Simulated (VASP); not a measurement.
# HfZrTe2Se2 in VASP: notebook

The runs below take HfZrTe2Se2 through single point, with PBE+D3(BJ).

Everything below comes from runs of VASP 6.6.1. Logs are shortened: lines on timing, memory, paths and dates and some standing lists are left out, and cuts for length are marked.

## (1) The cell of the first run

The cell holds a slab with vacuum, 6 atoms: a = 3.810 Å, b = 3.810 Å, c = 24.397 Å, α = 90.00°, β = 90.00°, γ = 120.00°.

## (2) Single point, PBE+D3(BJ) (layers slid over each other, then relaxed in part)

INCAR reads:

```
PREC = Accurate ; ENCUT = 400
EDIFF = 1E-6 ; ISMEAR = 0
SIGMA = 0.05 ; LREAL = False
LASPH = True ; NELM = 120
ALGO = Normal ; ISIF = 2
LWAVE = False ; LCHARG = False
LDIPOL = True ; IDIPOL = 3
DIPOL = 0.5 0.5 0.389 ; GGA = PE
IVDW = 12 ; NBANDS = 32
GGA_COMPAT = False ; NELMDL = -8
```

KPOINTS reads:

```
Automatic mesh
0
Gamma
  9 9 1
```

POSCAR reads:

```
HfZrTe2Se2
1.0
    3.8100757173      0.0000000000      0.0000000000
   -1.9050378586      3.2996223615      0.0000000000
    0.0000000000      0.0000000000     24.3967315845
Zr Se Hf Te
1 2 1 2
Direct
    0.0000000000      0.0000000000      0.2486918070
    0.3333333333      0.6666666667      0.3128977577
    0.6666666667      0.3333333334      0.1844509370
    0.3333333333      0.1666666667      0.5282657215
    0.6666666667      0.8333333334      0.6051564530
    0.6666666667      0.8333333334      0.4519382273
```

Potentials or basis: VASP PAW PBE potentials, release 64 (Zr_sv, Se, Hf_pv, Te).

Run with:

```
$ cat potpaw_PBE.64/Zr_sv/POTCAR potpaw_PBE.64/Se/POTCAR potpaw_PBE.64/Hf_pv/POTCAR potpaw_PBE.64/Te/POTCAR > POTCAR
$ mpirun -np 1 vasp_std > vasp.out
```

OUTCAR:

```text
PREC = Accurate
   ENCUT = 400
   EDIFF = 1E-6
   ISMEAR = 0
   LREAL = False
   LASPH = True
   NELM = 120
   ISIF = 2
   GGA = PE
   IVDW = 12
   NELMDL = -8
 IVDW          = 12

 ion  position               nearest neighbor table
   1  0.000  0.000  0.249-   2 2.70   2 2.70   2 2.70   3 2.70   3 2.70   3 2.70
   2  0.333  0.667  0.313-   1 2.70   1 2.70   1 2.70
   3  0.667  0.333  0.184-   1 2.70   1 2.70   1 2.70
   4  0.333  0.167  0.528-   6 2.88   6 2.88   6 2.88   5 2.89   5 2.89   5 2.89
   5  0.667  0.833  0.605-   4 2.89   4 2.89   4 2.89
   6  0.667  0.833  0.452-   4 2.88   4 2.88   4 2.88

  LATTYP: Found a hexagonal cell.
 ALAT       =     3.8100757173
 C/A-ratio  =     6.4032143702

  Lattice vectors:

 A1 = (   3.8100757173,   0.0000000000,   0.0000000000)
 A2 = (  -1.9050378586,   3.2996223615,   0.0000000000)
 A3 = (   0.0000000000,   0.0000000000,  24.3967315845)

Analysis of symmetry for initial positions (statically):
=====================================================================
 Subroutine PRICEL returns:
 Original cell was already a primitive cell.

 Routine SETGRP: Setting up the symmetry group for a
 hexagonal supercell.

 Subroutine GETGRP returns: Found  2 space group operations
 (whereof  2 operations were pure point group operations)
 out of a pool of 24 trial point group operations.

The static configuration has the point symmetry C_1h.

Analysis of symmetry for dynamics (positions and initial velocities):
=====================================================================
 Subroutine PRICEL returns:
 Original cell was already a primitive cell.

 Routine SETGRP: Setting up the symmetry group for a
 hexagonal supercell.

 Subroutine GETGRP returns: Found  2 space group operations
 (whereof  2 operations were pure point group operations)
 out of a pool of 24 trial point group operations.

The dynamic configuration has the point symmetry C_1h.

 Subroutine INISYM returns: Found  2 space group operations
 (whereof  2 operations are pure point group operations),
 and found     1 'primitive' translations

----------------------------------------------------------------------------------------

                                     Primitive cell

  volume of cell :     306.7111

  direct lattice vectors                    reciprocal lattice vectors
     3.810075717  0.000000000  0.000000000     0.262461976  0.151532492  0.000000000
    -1.905037859  3.299622361  0.000000000     0.000000000  0.303064985  0.000000000
     0.000000000  0.000000000 24.396731584     0.000000000  0.000000000  0.040989097

  length of vectors
     3.810075717  3.810075717 24.396731584     0.303064985  0.303064985  0.040989097

  position of ions in fractional coordinates (direct lattice)
     0.000000000  0.000000000  0.248691807
     0.333333333  0.666666667  0.312897758
     0.666666667  0.333333333  0.184450937
     0.333333333  0.166666667  0.528265721
     0.666666667  0.833333333  0.605156453
     0.666666667  0.833333333  0.451938227

  ion indices of the primitive-cell ions
   primitive index   ion index
                 1           1
                 2           2
                 3           3
                 4           4
                 5           5
                 6           6

----------------------------------------------------------------------------------------

 KPOINTS: Automatic mesh

Automatic generation of k-mesh.
 Grid dimensions read from file:
 generate k-points for:    9    9    1

 Generating k-lattice:

  Cartesian coordinates                     Fractional coordinates (reciprocal lattice)
     0.029162442  0.016836944  0.000000000     0.111111111 -0.000000000  0.000000000
     0.000000000  0.033673887  0.000000000     0.000000000  0.111111111  0.000000000
     0.000000000  0.000000000  0.040989097     0.000000000  0.000000000  1.000000000

  Length of vectors
     0.033673887  0.033673887  0.040989097

  Shift w.r.t. Gamma in fractional coordinates (k-lattice)
     0.000000000  0.000000000  0.000000000

 Subroutine IBZKPT returns following result:
 ===========================================

 Found     25 irreducible k-points:

 Following reciprocal coordinates:
            Coordinates               Weight
  0.000000  0.000000  0.000000      1.000000
  0.111111  0.000000  0.000000      2.000000
  0.000000  0.111111  0.000000      4.000000
  0.222222  0.000000  0.000000      2.000000
  0.000000  0.222222  0.000000      4.000000
  0.333333  0.000000  0.000000      2.000000
[... 16 lines left out ...]
 -0.222222 -0.444444  0.000000      4.000000
  0.444444  0.333333  0.000000      4.000000
   k-points           NKPTS =     25   k-points in BZ     NKDIM =     25   number of bands    NBANDS=     32
   number of dos      NEDOS =    301   number of ions     NIONS =      6
   total plane-waves  NPLWV = 125440
   dimension x,y,z NGX =    28 NGY =   28 NGZ =  160
   dimension x,y,z NGXF=    56 NGYF=   56 NGZF=  320
   ions per type =               1   2   1   2
   NGX,Y,Z   is equivalent  to a cutoff of  12.22, 12.22, 10.90 a.u.
   NGXF,Y,Z  is equivalent  to a cutoff of  24.43, 24.43, 21.81 a.u.
 SYSTEM =  unknown system
   PREC   = accura    normal or accurate (medium, high low for compatibility)
   ISTART =      0    job   : 0-new  1-cont  2-samecut
   ICHARG =      2    charge: 1-file 2-atom 10-const
   ISPIN  =      1    spin polarized calculation?
   LNONCOLLINEAR =      F non collinear calculations
   LSORBIT =      F    spin-orbit coupling
   LASPH  =      T    aspherical Exc in radial PAW
   ENCUT  =  400.0 eV  29.40 Ry    5.42 a.u.   6.21  6.21 39.78*2*pi/ulx,y,z
   NELM   =    120;   NELMIN=  2; NELMDL= -8     # of ELM steps
   EDIFF  = 0.1E-05   stopping-criterion for ELM
   LREAL  =      F    real-space projection
   EDIFFG = 0.1E-04   stopping-criterion for IOM
   NSW    =      0    number of steps for IOM
   IBRION =     -1    ionic relax: 0-MD 1-quasi-New 2-CG
   NFREE  =      0    steps in history (QN), initial steepest desc. (CG)
   ISIF   =      2    stress and relaxation
   ISYM   =      2    0-nonsym 1-usesym 2-fastsym
   POTIM  = 0.5000    time-step for ionic-motion
   TEBEG  =    0.0;   TEEND  =   0.0 temperature during run
   PSTRESS=    0.0 pullay stress
   NELECT =      46.0000    total number of electrons
   NUPDOWN=      -1.0000    fix difference up-down
   EMIN   =  10.00;   EMAX   =-10.00  energy-range for DOS
   EFERMI =   0.00;   METHOD = LEGACY
   ISMEAR =     0;   SIGMA  =   0.05  broadening in eV -4-tet -1-fermi 0-gaus
   EFERMI_NEDOS =   21; number of points for ismear=-14 and -15
   IALGO  =     38    algorithm
   IMIX   =      4    mixing-type and parameters
     AMIX     =   0.40;   BMIX     =  1.00
     AMIX_MAG =   1.60;   BMIX_MAG =  1.00
  volume/ion in A,a.u.               =      51.12       344.96
  Fermi-wavevector in a.u.,A,eV,Ry     =   0.869796  1.643677 10.293430  0.756546
  Thomas-Fermi vector in A             =   1.988670
   LORBIT       =      0    0 simple, 1 ext, 2 COOP (PROOUT), +10 PAW based schemes
   GGA     = PE    functional components
   LHFCALC =     F    Hartree Fock is set to
   AEXX    =    0.0000 exact exchange contribution
   IVDW    =    12    specifies the selected vdW correction
   LEPSILON=     F    determine dielectric tensor
   LRPA    =     F    only Hartree local field effects (RPA)
 non-spin polarized calculation
 Gauss-broadening in eV      SIGMA  =   0.05
  energy-cutoff  :      400.00
  volume of cell :      306.71
 maximum number of plane-waves:      5600
 NGX is ok and might be reduce to    28
   NGX = 13   NGY = 13   NGZ = 79

 dipolmoment           0.000000      0.000000      0.003523 electrons x Angstroem

 number of electron      46.0000002 magnetization

 dipolmoment           0.000000      0.000000     -0.007638 electrons x Angstroem

 Free energy of the ion-electron system (eV)
  ---------------------------------------------------
  ext. energy  EPLUGINS =         0.00000000
  ---------------------------------------------------
  free energy    TOTEN  =       -37.78752396 eV

  energy without entropy =      -37.78624721  energy(sigma->0) =      -37.78688559

 E-fermi :   0.2506     XC(G=0):  -5.6194

 val. band max:        0.2245937467   @ k =   0.0000   0.0000   0.0000
 cond. band min:       0.2966274629   @ k =   0.4444   0.0000   0.0000
 fundamental gap:      0.0720337162
 Fermi energy:         0.2506330937

 k-point     1 :       0.0000    0.0000    0.0000
  band No.  band energies     occupation
      1     -49.5167      2.00000
      2     -30.7629      2.00000
      3     -30.7574      2.00000
      4     -30.6921      2.00000
      5     -27.5555      2.00000
      6     -27.4508      2.00000
[... 24 lines left out ...]
     31       3.7135      0.00000
     32       4.3208      0.00000

 k-point     2 :       0.1111    0.0000    0.0000
  band No.  band energies     occupation
      1     -49.5154      2.00000
      2     -30.7694      2.00000
      3     -30.7657      2.00000
      4     -30.6895      2.00000
      5     -27.5507      2.00000
      6     -27.4714      2.00000
[... 24 lines left out ...]
     31       3.8273      0.00000
     32       3.8617      0.00000

 k-point     3 :       0.0000    0.1111    0.0000
  band No.  band energies     occupation
      1     -49.5154      2.00000
      2     -30.7741      2.00000
      3     -30.7611      2.00000
      4     -30.6895      2.00000
      5     -27.5508      2.00000
      6     -27.4699      2.00000
[... 24 lines left out ...]
     31       3.8452      0.00000
     32       3.8914      0.00000

 k-point     4 :       0.2222    0.0000    0.0000
  band No.  band energies     occupation
      1     -49.5121      2.00000
      2     -30.7998      2.00000
      3     -30.7729      2.00000
      4     -30.6830      2.00000
      5     -27.5389      2.00000
      6     -27.5228      2.00000
[... 24 lines left out ...]
     31       3.7871      0.00000
     32       4.2615      0.00000

 k-point     5 :       0.0000    0.2222    0.0000
  band No.  band energies     occupation
      1     -49.5121      2.00000
      2     -30.8042      2.00000
      3     -30.7685      2.00000
      4     -30.6830      2.00000
      5     -27.5396      2.00000
      6     -27.5207      2.00000
[... 584 lines left out ...]
     31       3.9357      0.00000
     32       4.7431      0.00000

 k-point    22 :       0.3333    0.2222    0.0000
  band No.  band energies     occupation
      1     -49.5047      2.00000
      2     -30.8447      2.00000
      3     -30.8100      2.00000
      4     -30.6685      2.00000
      5     -27.5961      2.00000
      6     -27.5289      2.00000
[... 24 lines left out ...]
     31       4.0478      0.00000
     32       4.8084      0.00000

 k-point    23 :      -0.2222   -0.4444    0.0000
  band No.  band energies     occupation
      1     -49.5047      2.00000
      2     -30.8493      2.00000
      3     -30.8054      2.00000
      4     -30.6685      2.00000
      5     -27.5945      2.00000
      6     -27.5310      2.00000
[... 24 lines left out ...]
     31       4.1166      0.00000
     32       4.7629      0.00000

 k-point    24 :       0.4444    0.3333    0.0000
  band No.  band energies     occupation
      1     -49.5047      2.00000
      2     -30.8476      2.00000
      3     -30.8071      2.00000
      4     -30.6685      2.00000
      5     -27.5952      2.00000
      6     -27.5298      2.00000
[... 24 lines left out ...]
     31       4.0837      0.00000
     32       4.7621      0.00000

 [... further k-points ...]

------------------------ aborting loop because EDIFF is reached ----------------------------------------

 vacuum level on the upper side and lower side of the slab       (xc-potential included)        -0.169        -0.065

 Edisp (eV)   -2.04623

 E8    (eV) :    -0.9812

  FORCE on cell =-STRESS in cart. coord.  units (eV):
  Direction    XX          YY          ZZ          XY          YZ          ZX
  --------------------------------------------------------------------------------------
  -------------------------------------------------------------------------------------
  Total      -0.25619    -0.28873    -0.10610     0.02819     0.11593     0.20080
  in kB      -1.33826    -1.50827    -0.55426     0.14724     0.60561     1.04895
  external pressure =       -1.13 kB  Pullay stress =        0.00 kB

 VOLUME and BASIS-vectors are now :
 -----------------------------------------------------------------------------
  energy-cutoff  :      400.00
  volume of cell :      306.71
      direct lattice vectors                 reciprocal lattice vectors
     3.810075717  0.000000000  0.000000000     0.262461976  0.151532492  0.000000000
    -1.905037859  3.299622361  0.000000000     0.000000000  0.303064985  0.000000000
     0.000000000  0.000000000 24.396731584     0.000000000  0.000000000  0.040989097

 POSITION                                       TOTAL-FORCE (eV/Angst)
 -----------------------------------------------------------------------------------
      0.00000      0.00000      6.06727        -0.006155     -0.003554      0.000724
     -0.00000      2.19975      7.63368        -0.033596     -0.019397      0.016831
      1.90504      1.09987      4.50000        -0.011677     -0.006742     -0.016987
      0.95252      0.54994     12.88796         0.013600      0.007852     -0.000284
      0.95252      2.74969     14.76384        -0.012162     -0.007022     -0.018355
      0.95252      2.74969     11.02582         0.049990      0.028862      0.018070
 -----------------------------------------------------------------------------------
    total drift:                               -0.000048     -0.000028      0.000075

  FREE ENERGIE OF THE ION-ELECTRON SYSTEM (eV)
  ---------------------------------------------------
  free  energy   TOTEN  =       -39.8337576036 eV

  energy  without entropy=      -39.8324808529  energy(sigma->0) =      -39.83311923

 vacuum level on the upper side and lower side of the slab         5.371         5.494
```

Wall time 11 min (1 thread of Intel Xeon 8259CL, shared host); peak memory 0.48 GiB.

What came out:

| Property | Result |
| --- | --- |
| Free energy | -39.8338 eV |
| Largest force | 0.060 eV/Å |
| Band gap on the k mesh | 0.07 eV (least direct gap 0.49 eV) |
| Dispersion energy per atom | -0.341 eV |

Forces in eV/Å, atoms in the order of the input:
```
Zr  -0.006 -0.004  0.001
Se  -0.034 -0.019  0.017
Se  -0.012 -0.007 -0.017
Hf   0.014  0.008  0.000
Te  -0.012 -0.007 -0.018
Te   0.050  0.029  0.018
```

Caveat: the cell differs from its parent crystal (layers slid over each other, then relaxed in part); semilocal functionals underestimate gaps, and a narrow one can read as zero; spin-orbit coupling is left out, which moves the levels of the heavy elements.

## (3) Single point, PBE+D3(BJ)

INCAR reads:

```
ALGO = Normal
DIPOL = 0.5 0.5 0.388
EDIFF = 1E-6
ENCUT = 400
GGA = PE
GGA_COMPAT = False
IDIPOL = 3
ISIF = 2
ISMEAR = 1
IVDW = 12
LASPH = True
LCHARG = False
LDIPOL = True
LREAL = False
LWAVE = False
NBANDS = 32
NELM = 120
NELMDL = -8
PREC = Accurate
SIGMA = 0.05
```

KPOINTS reads:

```
k-points
0
Gamma
  9 9 1
```

POSCAR reads:

```
HfZrTe2Se2
1.0
    3.8100757173      0.0000000000      0.0000000000
   -1.9050378586      3.2996223615      0.0000000000
    0.0000000000      0.0000000000     24.3967315845
Zr Se Hf Te
1 2 1 2
Direct
    0.0000000000      0.0000000000      0.2487173399
    0.3333333334      0.6666666667      0.3128890257
    0.6666666666      0.3333333333      0.1844509370
    0.1666666666      0.3333333333      0.5275040163
    0.5000000000      1.0000000000      0.6043531732
    0.5000000000      1.0000000000      0.4511765285
```

Potentials or basis: VASP PAW PBE potentials, release 64 (Zr_sv, Se, Hf_pv, Te).

Run with:

```
$ cat potpaw_PBE.64/Zr_sv/POTCAR potpaw_PBE.64/Se/POTCAR potpaw_PBE.64/Hf_pv/POTCAR potpaw_PBE.64/Te/POTCAR > POTCAR
$ mpirun -np 1 vasp_std > vasp.out
```

Run time: 10 min. Hardware: 1 thread of Intel Xeon 8259CL, shared host; peak memory 0.48 GiB.

Results (log left out):

```
Free energy                : -39.8375 eV
Largest force              : 0.076 eV/Å
Band gap on the k mesh     : 0.08 eV (least direct gap 0.50 eV)
Dispersion energy per atom : -0.342 eV
```

Forces on the atoms (eV/Å):
```
Zr   0.000 -0.005  0.000
Se   0.000 -0.049  0.018
Se   0.000 -0.019 -0.017
Hf   0.000  0.012  0.003
Te   0.000 -0.012 -0.027
Te   0.000  0.072  0.023
```

Levels at points of the mesh, in eV from the valence-band top:
| k point | band 21 | band 22 | band 23 | band 24 | band 25 | band 26 |
| --- | --- | --- | --- | --- | --- | --- |
| (0.00, 0.00, 0.00) | -0.31 | 0.00 | 0.00 | 0.86 | 0.86 | 1.17 |

Caveat: semilocal functionals underestimate gaps, and a narrow one can read as zero; spin-orbit coupling is left out, which moves the levels of the heavy elements.
